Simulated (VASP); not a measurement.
Here is a VASP 6.6.1 calculation.

The input POSCAR:

```
Al2Au
1.0
    0.0000000000      3.0000000000      3.0000000000
    3.0000000000      0.0000000000      3.0000000000
    3.0000000000      3.0000000000      0.0000000000
Al Au
2 1
Direct
    0.2500000000      0.2500000000      0.2500000000
    0.7500000000      0.7500000000      0.7500000000
    0.0000000000      0.0000000000      0.0000000000
```

Contents of INCAR.step1:

```
SYSTEM = Al2Au
ALGO = Normal
EDIFF = 1E-5
EDIFFG = -0.005
ENCUT = 550
GGA = PE
GGA_COMPAT = .FALSE.
IBRION = 2
ISIF = 3
ISMEAR = 1
LASPH = .TRUE.
LCHARG = .FALSE.
LREAL = .FALSE.
LWAVE = .TRUE.
NELM = 120
NELMIN = 4
NSW = 100
PREC = Accurate
SIGMA = 0.05
```

Contents of INCAR.step2:

```
SYSTEM = Al2Au
ALGO = Normal
EDIFF = 1E-7
EDIFFG = -0.02
ENCUT = 550
GGA_COMPAT = .FALSE.
IBRION = 2
ISIF = 3
ISMEAR = 1
ISTART = 1
LASPH = .TRUE.
LCHARG = .FALSE.
LMIXTAU = .TRUE.
LREAL = .FALSE.
LWAVE = .FALSE.
METAGGA = R2SCAN
NELM = 120
NELMIN = 4
NSW = 60
PREC = Accurate
SIGMA = 0.05
```

File KPOINTS:

```
k-points
0
G
  7 7 7
  0 0 0
```

Potentials or basis: VASP PAW PBE potentials, release 64 (Al, Au).

Command:

```sh
$ cat potpaw_PBE.64/Al/POTCAR potpaw_PBE.64/Au/POTCAR > POTCAR
$ cp INCAR.step1 INCAR
$ mpirun -np 1 vasp_std > vasp.out
$ cp INCAR.step2 INCAR
$ mpirun -np 1 vasp_std > vasp.out
```

Q: Predict the relaxed volume.

A: 18.04 Å³/atom.

Q: Predict the space group after relaxing (to 0.1 Å).

A: Fm-3m (No. 225).

Q: Estimate the relaxed cell.

A: a = 4.246 Å, b = 4.246 Å, c = 4.246 Å, α = 60.00°, β = 60.00°, γ = 60.00°.

Q: What does it give for the band gap on the k mesh?

A: Zero (an odd number of electrons rules out a gap without spin polarisation).

Final structure:
```xyz
3
Lattice="0.0000 3.0024 3.0024 3.0024 0.0000 3.0024 3.0024 3.0024 0.0000" Properties=species:S:1:pos:R:3 pbc="T T T"
Al    1.5012    1.5012    1.5012
Al    4.5036    4.5036    4.5036
Au    0.0000    0.0000    0.0000
```

Caveat: the PAW data sets were made with another functional, which shifts forces and pressure a little; spin-orbit coupling is left out, which moves the levels of the heavy elements.

The r2SCAN cell relaxation behind this (3 atoms in its input) needed 2.5 min on one MPI rank of Intel Xeon 8481C. The host was shared with other jobs.
